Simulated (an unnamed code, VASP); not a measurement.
**KI: VASP beside the unnamed code**

File INCAR:

```
ALGO = Normal
EDIFF = 1E-6
ENCUT = 520
GGA = CA
ISIF = 2
ISMEAR = 0
LASPH = True
LCHARG = False
LREAL = False
LWAVE = False
NBANDS = 24
NELM = 60
PREC = Accurate
SIGMA = 0.05
```

The input KPOINTS:

```
k-points
0
Gamma
  6 6 4
```

POSCAR

```
KI
1.0
    2.3645035883     -4.0043219181      0.0000000000
    2.3645035883      4.0043219181      0.0000000000
    0.0000000000      0.0000000000      9.7979794282
K I
2 2
Direct
    0.5000000000      0.5000000000      0.5000000000
    0.5000000000      0.5000000000      0.0000000000
    0.8402300000      0.1597700000      0.2500000000
    0.1597700000      0.8402300000      0.7500000000
```

Input for the unnamed code:

```yaml
crystal:
  lattice:
    - [2.3645035883, -4.0043219181, 0.0]
    - [2.3645035883, 4.0043219181, 0.0]
    - [0.0, 0.0, 9.7979794282]
  atoms:
    - { symbol: K, position: [0.5, 0.5, 0.5] }
    - { symbol: K, position: [0.5, 0.5, 0.0] }
    - { symbol: I, position: [0.84023, 0.15977, 0.25] }
    - { symbol: I, position: [0.15977, 0.84023, 0.75] }
basis:
  ecutwfc: 420
kpoints:
  mp_grid: { grid: [6, 6, 4] }
hamiltonian:
  xc: lda
scf:
  occupations: { method: gaussian, width: 0.05 }
output:
  forces: true
  stress: true
  eigenvalues: true
```

Alike in both runs: task single point; functional LDA; k mesh 6 × 6 × 4; occupations gaussian, width 0.05 eV; no spin polarisation.

|  | VASP | unnamed code |
| --- | --- | --- |
| version | VASP 6.6.1 | unnamed code |
| potentials or method | VASP PAW LDA potentials, release 64 (K_sv, I) | scalar-relativistic, plane waves, PAW |
| plane-wave cutoff (eV) | 520 | 420 |
| valence electrons in the cell | 32 | 52 |

|  | VASP | unnamed code | unnamed code less VASP |
| --- | --- | --- | --- |
| gap on the k mesh at the Fermi level (eV) | 2.79 | 2.78 | -0.007 |
| least direct gap on the mesh (eV) | 2.79 | 2.78 | -0.007 |
| pressure (GPa) | -1.9 | -1.9 | -0.03 |
| traceless stress, the component that is largest in VASP (GPa) | -1.93 | -1.94 | -0.013 |
| rms of the force components (eV/Å) | 0.008 | 0.008 | -0.0001 |

LDA's correlation is that of Perdew and Zunger in VASP and of Perdew and Wang (1992) in the unnamed code. Atom by atom the forces differ by 0.000 eV/Å (rms over components). VASP's potentials hold 32 valence electrons a cell and the unnamed code's 52, so a difference there can come from the potentials and not from the codes.

Spin-orbit coupling is off throughout.
